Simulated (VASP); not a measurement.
A run of VASP 6.6.1 is set up as follows.

INCAR

```
ALGO = Normal
DIPOL = 0.5 0.5 0.500
EDIFF = 1E-6
ENCUT = 400
GGA = RP
GGA_COMPAT = False
IDIPOL = 3
ISIF = 2
ISMEAR = -1
LASPH = True
LCHARG = True
LDIPOL = True
LELF = True
LREAL = False
LVACPOTAV = True
LVHAR = True
LWAVE = False
NBANDS = 11
NELM = 120
NELMDL = -8
PREC = Accurate
SIGMA = 0.05
```

Contents of KPOINTS:

```
k-points
0
Gamma
  18 18 1
```

POSCAR

```
Pd
1.0
    2.5402966558      0.0000000000      0.0000000000
    0.0000000000      2.5402966558      0.0000000000
    0.0000000000      0.0000000000     16.0000000000
Pd
1
Direct
    0.0000000000      0.0000000000      0.5000000000
```

Potentials or basis: VASP PAW PBE potentials, release 64 (Pd).

Launch:

```sh
$ cat potpaw_PBE.64/Pd/POTCAR > POTCAR
$ mpirun -np 1 vasp_std > vasp.out
```

Problem. Predict the band gap on the k mesh.

Solution. Zero (bands 5 and 6 overlap by 2.01 eV).

Cost: the RPBE single point behind this took 41 s of wall time on one MPI rank of Intel Xeon 8481C. The host was shared with other jobs, which can slow a run.
